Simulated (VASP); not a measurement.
# GdO (F-43m) in VASP: single point with PBEsol+U

Aim: the single point of GdO with PBEsol+U.

Program: VASP 6.6.1. These are calculated values, not measurements. Logs are shortened: lines on timing, memory, paths and dates and some standing lists are left out, and cuts for length are marked.

## (1) The cell of the first run

Symmetry: F-43m, No. 216, cubic system. Conventional cell: a = 5.400 Å, b = 5.400 Å, c = 5.400 Å, α = 90.00°, β = 90.00°, γ = 90.00°. Within 3.1 Å of Gd (site symmetry -43m) lie 4 O at 2.34 Å. O (site symmetry -43m) has 4 Gd at 2.34 Å within 3.1 Å.

## (2) Single point, PBEsol+U

INCAR

```
SYSTEM = GdO
  PREC = Accurate
  ENCUT = 600
  EDIFF = 1E-6
  ISMEAR = 0
  SIGMA = 0.05
  LREAL = .False.
  LASPH = .True.
  NELM = 200
  ALGO = Normal
  ISIF = 2
  LWAVE = .False.
  LCHARG = .False.
  LMAXMIX = 6
  LDAU = .True.
  LDAUTYPE = 2
  LDAUL = 3 -1
  LDAUU = 1 0
  LDAUJ = 0 0
  LDAUPRINT = 1
  GGA = PS
  NBANDS = 32
  GGA_COMPAT = .False.
```

KPOINTS

```
Automatic mesh
0
Gamma
  6 6 6
  0 0 0
```

POSCAR

```
GdO
1.0
    0.0000000000      2.7000000000      2.7000000000
    2.7000000000      0.0000000000      2.7000000000
    5.4000000000      5.4000000000      0.0000000000
Gd O
2 2
Direct
    0.0000000000      0.0000000000      0.0000000000
    0.0000000000      0.0000000000      0.5000000000
    0.2500000000      0.2500000000      0.1250000000
    0.2500000000      0.2500000000      0.6250000000
```

Potentials or basis: VASP PAW PBE potentials, release 64 (Gd, O).

Started as:

```bash
$ cat potpaw_PBE.64/Gd/POTCAR potpaw_PBE.64/O/POTCAR > POTCAR
$ mpirun -np 1 vasp_std > vasp.out
```

OUTCAR:

```text
SYSTEM = GdO
   PREC = Accurate
   ENCUT = 600
   EDIFF = 1E-6
   ISMEAR = 0
   LREAL = .False.
   LASPH = .True.
   NELM = 200
   ISIF = 2
   GGA = PS

 ion  position               nearest neighbor table
   1  0.000  0.000  0.000-   3 2.34   4 2.34   3 2.34   3 2.34
   2  0.000  0.000  0.500-   4 2.34   3 2.34   4 2.34   4 2.34
   3  0.250  0.250  0.125-   1 2.34   1 2.34   1 2.34   2 2.34
   4  0.250  0.250  0.625-   2 2.34   2 2.34   1 2.34   2 2.34

  LATTYP: Found a trigonal (rhomboedric) cell.
 ALAT       =     6.6136223055
 COS(alpha) =     0.8333333333

  Lattice vectors:

 A1 = (   5.4000000000,   2.7000000000,  -2.7000000000)
 A2 = (   2.7000000000,   2.7000000000,  -5.4000000000)
 A3 = (   2.7000000000,   5.4000000000,  -2.7000000000)

Analysis of symmetry for initial positions (statically):
=====================================================================
 Subroutine PRICEL returns following result:

  LATTYP: Found a face centered cubic cell.
 ALAT       =     5.4000000000

  Lattice vectors:

 A1 = (   0.0000000000,   2.7000000000,   2.7000000000)
 A2 = (   2.7000000000,   0.0000000000,   2.7000000000)
 A3 = (   2.7000000000,   2.7000000000,   0.0000000000)

   2 primitive cells build up your supercell.

 Routine SETGRP: Setting up the symmetry group for a
 trigonal (rhombohedral) supercell.

 Subroutine GETGRP returns: Found  6 space group operations
 (whereof  6 operations were pure point group operations)
 out of a pool of 12 trial point group operations.

The static configuration has the point symmetry C_3v.

Analysis of symmetry for dynamics (positions and initial velocities):
=====================================================================
 Subroutine PRICEL returns following result:

  LATTYP: Found a face centered cubic cell.
 ALAT       =     5.4000000000

  Lattice vectors:

 A1 = (   0.0000000000,   2.7000000000,   2.7000000000)
 A2 = (   2.7000000000,   0.0000000000,   2.7000000000)
 A3 = (   2.7000000000,   2.7000000000,   0.0000000000)

   2 primitive cells build up your supercell.

 Routine SETGRP: Setting up the symmetry group for a
 trigonal (rhombohedral) supercell.

 Subroutine GETGRP returns: Found  6 space group operations
 (whereof  6 operations were pure point group operations)
 out of a pool of 12 trial point group operations.

The dynamic configuration has the point symmetry C_3v.

 Subroutine INISYM returns: Found  6 space group operations
 (whereof  6 operations are pure point group operations),
 and found     2 'primitive' translations

----------------------------------------------------------------------------------------

                                     Primitive cell

  volume of cell :      39.3660

  direct lattice vectors                    reciprocal lattice vectors
[... 157 lines left out ...]
  o =  0.4556  v =  0.0000  0.0000  0.0000  0.0000  0.0000  0.0000  0.0000  0.5279  0.0000  0.4083  0.0737 -0.4536 -0.0008  0.5861      0.0000  0.0000  0.0000  0.0000  0.0000  0.0000  0.0000  0.0000  0.0000  0.0000  0.0000  0.0000  0.0000  0.0000
  o =  0.4556  v = -0.3715 -0.0000 -0.2886  0.8132 -0.2104  0.0001  0.2705  0.0000  0.0000  0.0000  0.0000  0.0000  0.0000  0.0000      0.0000  0.0000  0.0000  0.0000  0.0000  0.0000  0.0000  0.0000  0.0000  0.0000  0.0000  0.0000  0.0000  0.0000
  o =  0.4556  v =  0.0000  0.0000  0.0000  0.0000  0.0000  0.0000  0.0000 -0.3715 -0.0000 -0.2886  0.8132 -0.2104  0.0001  0.2705      0.0000  0.0000  0.0000  0.0000  0.0000  0.0000  0.0000  0.0000  0.0000  0.0000  0.0000  0.0000  0.0000  0.0000
  o =  0.4557  v =  0.4564  0.0009  0.3536  0.5774  0.3536 -0.0000 -0.4564  0.0000  0.0000  0.0000  0.0000  0.0000  0.0000  0.0000      0.0000  0.0000  0.0000  0.0000  0.0000  0.0000  0.0000  0.0000  0.0000  0.0000  0.0000  0.0000  0.0000  0.0000
  o =  0.4557  v =  0.0000  0.0000  0.0000  0.0000  0.0000  0.0000  0.0000  0.4564  0.0009  0.3536  0.5774  0.3536 -0.0000 -0.4564      0.0000  0.0000  0.0000  0.0000  0.0000  0.0000  0.0000  0.0000  0.0000  0.0000  0.0000  0.0000  0.0000  0.0000
  o =  0.5764  v =  0.0004 -1.0000  0.0003  0.0005  0.0003 -0.0000 -0.0004  0.0000  0.0000  0.0000  0.0000  0.0000  0.0000  0.0000      0.0000  0.0000  0.0000  0.0000  0.0000  0.0000  0.0000  0.0000  0.0000  0.0000  0.0000  0.0000  0.0000  0.0000
  o =  0.5764  v =  0.0000  0.0000  0.0000  0.0000  0.0000  0.0000  0.0000  0.0004 -1.0000  0.0003  0.0005  0.0003 -0.0000 -0.0004      0.0000  0.0000  0.0000  0.0000  0.0000  0.0000  0.0000  0.0000  0.0000  0.0000  0.0000  0.0000  0.0000  0.0000
  o =  0.5897  v =  0.0000  0.0000  0.0000  0.0000  0.0000  0.0000  0.0000  0.4215 -0.0000 -0.5434 -0.0008 -0.5729  0.0373 -0.4443      0.0000  0.0000  0.0000  0.0000  0.0000  0.0000  0.0000  0.0000  0.0000  0.0000  0.0000  0.0000  0.0000  0.0000
  o =  0.5897  v =  0.4215 -0.0000 -0.5434 -0.0008 -0.5729  0.0373 -0.4443  0.0000  0.0000  0.0000  0.0000  0.0000  0.0000  0.0000      0.0000  0.0000  0.0000  0.0000  0.0000  0.0000  0.0000  0.0000  0.0000  0.0000  0.0000  0.0000  0.0000  0.0000
  o =  0.5897  v =  0.0000  0.0000  0.0000  0.0000  0.0000  0.0000  0.0000  0.2690  0.0000 -0.3483 -0.0000  0.2973 -0.8156  0.2294      0.0000  0.0000  0.0000  0.0000  0.0000  0.0000  0.0000  0.0000  0.0000  0.0000  0.0000  0.0000  0.0000  0.0000
  o =  0.5897  v =  0.2690  0.0000 -0.3483 -0.0000  0.2973 -0.8156  0.2294  0.0000  0.0000  0.0000  0.0000  0.0000  0.0000  0.0000      0.0000  0.0000  0.0000  0.0000  0.0000  0.0000  0.0000  0.0000  0.0000  0.0000  0.0000  0.0000  0.0000  0.0000
  o =  0.5898  v =  0.0000  0.0000  0.0000  0.0000  0.0000  0.0000  0.0000  0.3536  0.0000 -0.4564  0.0000  0.4564  0.5774  0.3536      0.0000  0.0000  0.0000  0.0000  0.0000  0.0000  0.0000  0.0000  0.0000  0.0000  0.0000  0.0000  0.0000  0.0000
  o =  0.5898  v =  0.3536  0.0000 -0.4564  0.0000  0.4564  0.5774  0.3536  0.0000  0.0000  0.0000  0.0000  0.0000  0.0000  0.0000      0.0000  0.0000  0.0000  0.0000  0.0000  0.0000  0.0000  0.0000  0.0000  0.0000  0.0000  0.0000  0.0000  0.0000

atom =   2  type =  1  l = 3

 onsite density matrix

spin component  1

  0.5059 -0.0000 -0.0649 -0.0000  0.0000  0.0001 -0.0001
 -0.0000  0.5764 -0.0000 -0.0001 -0.0000 -0.0000  0.0000
 -0.0649 -0.0000  0.5395  0.0001 -0.0001  0.0000 -0.0000
 -0.0000 -0.0001  0.0001  0.4557  0.0001 -0.0000  0.0000
  0.0000 -0.0000 -0.0001  0.0001  0.5395 -0.0000  0.0649
  0.0001 -0.0000  0.0000 -0.0000 -0.0000  0.5897  0.0001
 -0.0001  0.0000 -0.0000  0.0000  0.0649  0.0001  0.5059

spin component  2

  0.5059 -0.0000 -0.0649 -0.0000  0.0000  0.0001 -0.0001
 -0.0000  0.5764 -0.0000 -0.0001 -0.0000 -0.0000  0.0000
 -0.0649 -0.0000  0.5395  0.0001 -0.0001  0.0000 -0.0000
 -0.0000 -0.0001  0.0001  0.4557  0.0001 -0.0000  0.0000
  0.0000 -0.0000 -0.0001  0.0001  0.5395 -0.0000  0.0649
  0.0001 -0.0000  0.0000 -0.0000 -0.0000  0.5897  0.0001
 -0.0001  0.0000 -0.0000  0.0000  0.0649  0.0001  0.5059

 occupancies and eigenvectors

  o =  0.4556  v =  0.2087  0.0000  0.1607  0.5376 -0.4906 -0.0006  0.6332  0.0000  0.0000  0.0000  0.0000  0.0000  0.0000  0.0000      0.0000  0.0000  0.0000  0.0000  0.0000  0.0000  0.0000  0.0000  0.0000  0.0000  0.0000  0.0000  0.0000  0.0000
  o =  0.4556  v =  0.0000  0.0000  0.0000  0.0000  0.0000  0.0000  0.0000  0.2087  0.0000  0.1607  0.5376 -0.4906 -0.0006  0.6332      0.0000  0.0000  0.0000  0.0000  0.0000  0.0000  0.0000  0.0000  0.0000  0.0000  0.0000  0.0000  0.0000  0.0000
  o =  0.4556  v =  0.0000  0.0000  0.0000  0.0000  0.0000  0.0000  0.0000  0.6108 -0.0000  0.4735 -0.6145 -0.0963 -0.0005  0.1256      0.0000  0.0000  0.0000  0.0000  0.0000  0.0000  0.0000  0.0000  0.0000  0.0000  0.0000  0.0000  0.0000  0.0000
  o =  0.4556  v =  0.6108 -0.0000  0.4735 -0.6145 -0.0963 -0.0005  0.1256  0.0000  0.0000  0.0000  0.0000  0.0000  0.0000  0.0000      0.0000  0.0000  0.0000  0.0000  0.0000  0.0000  0.0000  0.0000  0.0000  0.0000  0.0000  0.0000  0.0000  0.0000
  o =  0.4557  v =  0.4564  0.0009  0.3536  0.5774  0.3536  0.0000 -0.4564  0.0000  0.0000  0.0000  0.0000  0.0000  0.0000  0.0000      0.0000  0.0000  0.0000  0.0000  0.0000  0.0000  0.0000  0.0000  0.0000  0.0000  0.0000  0.0000  0.0000  0.0000
  o =  0.4557  v =  0.0000  0.0000  0.0000  0.0000  0.0000  0.0000  0.0000  0.4564  0.0009  0.3536  0.5774  0.3536  0.0000 -0.4564      0.0000  0.0000  0.0000  0.0000  0.0000  0.0000  0.0000  0.0000  0.0000  0.0000  0.0000  0.0000  0.0000  0.0000
  o =  0.5764  v =  0.0004 -1.0000  0.0003  0.0005  0.0003 -0.0000 -0.0004  0.0000  0.0000  0.0000  0.0000  0.0000  0.0000  0.0000      0.0000  0.0000  0.0000  0.0000  0.0000  0.0000  0.0000  0.0000  0.0000  0.0000  0.0000  0.0000  0.0000  0.0000
  o =  0.5764  v =  0.0000  0.0000  0.0000  0.0000  0.0000  0.0000  0.0000  0.0004 -1.0000  0.0003  0.0005  0.0003 -0.0000 -0.0004      0.0000  0.0000  0.0000  0.0000  0.0000  0.0000  0.0000  0.0000  0.0000  0.0000  0.0000  0.0000  0.0000  0.0000
  o =  0.5897  v =  0.0000  0.0000  0.0000  0.0000  0.0000  0.0000  0.0000 -0.2968 -0.0000  0.3822  0.0007  0.6415 -0.3276  0.4970      0.0000  0.0000  0.0000  0.0000  0.0000  0.0000  0.0000  0.0000  0.0000  0.0000  0.0000  0.0000  0.0000  0.0000
  o =  0.5897  v = -0.2968 -0.0000  0.3822  0.0007  0.6415 -0.3276  0.4970  0.0000  0.0000  0.0000  0.0000  0.0000  0.0000  0.0000      0.0000  0.0000  0.0000  0.0000  0.0000  0.0000  0.0000  0.0000  0.0000  0.0000  0.0000  0.0000  0.0000  0.0000
  o =  0.5897  v =  0.0000  0.0000  0.0000  0.0000  0.0000  0.0000  0.0000 -0.4023 -0.0000  0.5202  0.0003 -0.0718  0.7479 -0.0547      0.0000  0.0000  0.0000  0.0000  0.0000  0.0000  0.0000  0.0000  0.0000  0.0000  0.0000  0.0000  0.0000  0.0000
  o =  0.5897  v = -0.4023 -0.0000  0.5202  0.0003 -0.0718  0.7479 -0.0547  0.0000  0.0000  0.0000  0.0000  0.0000  0.0000  0.0000      0.0000  0.0000  0.0000  0.0000  0.0000  0.0000  0.0000  0.0000  0.0000  0.0000  0.0000  0.0000  0.0000  0.0000
  o =  0.5898  v =  0.0000  0.0000  0.0000  0.0000  0.0000  0.0000  0.0000  0.3536  0.0000 -0.4564  0.0000  0.4564  0.5774  0.3536      0.0000  0.0000  0.0000  0.0000  0.0000  0.0000  0.0000  0.0000  0.0000  0.0000  0.0000  0.0000  0.0000  0.0000
  o =  0.5898  v =  0.3536  0.0000 -0.4564  0.0000  0.4564  0.5774  0.3536  0.0000  0.0000  0.0000  0.0000  0.0000  0.0000  0.0000      0.0000  0.0000  0.0000  0.0000  0.0000  0.0000  0.0000  0.0000  0.0000  0.0000  0.0000  0.0000  0.0000  0.0000

 number of electron      48.0000007 magnetization

 Free energy of the ion-electron system (eV)
  ---------------------------------------------------
  ext. energy  EPLUGINS =         0.00000000
  ---------------------------------------------------
  free energy    TOTEN  =       -27.63515632 eV

  energy without entropy =      -27.51966003  energy(sigma->0) =      -27.57740817

 E-fermi :   3.2046     XC(G=0): -10.2695

 val. band max:        3.2035218897   @ k =   0.0000   0.0000   0.0000
 cond. band min:       3.2048187699   @ k =  -0.3333   0.3333   0.0000
 fundamental gap:      0.0012968802
 Fermi energy:         3.2046216889

 k-point     1 :       0.0000    0.0000    0.0000
  band No.  band energies     occupation
      1     -38.9502      2.00000
      2     -38.9006      2.00000
      3     -18.2397      2.00000
      4     -16.8911      2.00000
      5     -16.8911      2.00000
      6     -16.7924      2.00000
[... 829 lines left out ...]
     31       4.9362      0.00000
     32       4.9362      0.00000

 [... further k-points ...]

------------------------ aborting loop because EDIFF is reached ----------------------------------------

  FORCE on cell =-STRESS in cart. coord.  units (eV):
  Direction    XX          YY          ZZ          XY          YZ          ZX
  --------------------------------------------------------------------------------------
  -------------------------------------------------------------------------------------
  Total       -4.6269348     -4.6269348     -4.6269348     -0.0066834      0.0066834      0.0066834
  in kB      -94.1570138    -94.1570138    -94.1570138     -0.1360061      0.1360061      0.1360061
  external PRESSURE =     -94.1570138 kB  Pullay stress =       0.0000000 kB

 VOLUME and BASIS-vectors are now :
 -----------------------------------------------------------------------------
  energy-cutoff  :      600.00
  volume of cell :       78.73
      direct lattice vectors                 reciprocal lattice vectors
     0.000000000  2.700000000  2.700000000    -0.185185185  0.185185185  0.185185185
     2.700000000  0.000000000  2.700000000     0.185185185 -0.185185185  0.185185185
     5.400000000  5.400000000  0.000000000     0.092592593  0.092592593 -0.092592593

 POSITION                                       TOTAL-FORCE (eV/Angst)
 -----------------------------------------------------------------------------------
      0.00000      0.00000      0.00000         0.000437      0.000437     -0.000437
      2.70000      2.70000      0.00000         0.000437      0.000437     -0.000437
      1.35000      1.35000      1.35000        -0.000437     -0.000437      0.000437
      4.05000      4.05000      1.35000        -0.000437     -0.000437      0.000437
 -----------------------------------------------------------------------------------
    total drift:                                0.000594      0.000594     -0.000596

  FREE ENERGIE OF THE ION-ELECTRON SYSTEM (eV)
  ---------------------------------------------------
  free  energy   TOTEN  =       -27.6351563204 eV

  energy  without entropy=      -27.5196600275  energy(sigma->0) =      -27.57740817
```

It took 16 min on 1 thread of Oxide Virtual Turin-like, shared host; peak memory 0.28 GiB.

Results:

```
Free energy            : -27.6352 eV
Pressure               : -9.4 GPa
Band gap on the k mesh : zero (bands 24 and 25 overlap by 0.02 eV)
```

Levels at points of the mesh, in eV from the Fermi level:
| k point | band 20 | band 21 | band 22 | band 23 | band 24 | band 25 | band 26 | band 27 | band 28 | band 29 |
| --- | --- | --- | --- | --- | --- | --- | --- | --- | --- | --- |
| (0.00, 0.00, 0.00) | -0.07 | -0.05 | 0.00 | 0.00 | 0.00 | 0.04 | 0.04 | 0.04 | 0.05 | 0.07 |
| (0.50, 0.00, 0.00) | -0.07 | -0.07 | -0.05 | -0.02 | -0.02 | 0.01 | 0.04 | 0.07 | 0.07 | 0.11 |
| (0.00, 0.00, 0.50) | -0.05 | -0.04 | -0.04 | -0.04 | -0.04 | 0.04 | 0.04 | 0.08 | 0.08 | 0.08 |
| (0.50, 0.00, 0.50) | -0.10 | -0.05 | -0.05 | -0.01 | -0.01 | 0.00 | 0.00 | 0.11 | 0.11 | 0.11 |

Eigenvalues of the final occupation matrices:
```tsv
site	spin	trace	eigenvalues
site 1 f	1	3.71	0.46 0.46 0.46 0.58 0.59 0.59 0.59
site 1 f	2	3.71	0.46 0.46 0.46 0.58 0.59 0.59 0.59
site 2 f	1	3.71	0.46 0.46 0.46 0.58 0.59 0.59 0.59
site 2 f	2	3.71	0.46 0.46 0.46 0.58 0.59 0.59 0.59
```

Caveat: the cell stands under tension; the PAW data sets were made with another functional, which shifts forces and pressure a little; spin-orbit coupling is left out, which moves the levels of the heavy elements; the run has no spin polarisation; U without spin polarisation on a metal has little footing. Spin polarisation is off, so any magnetic state and its effect on volume and gap are missing.
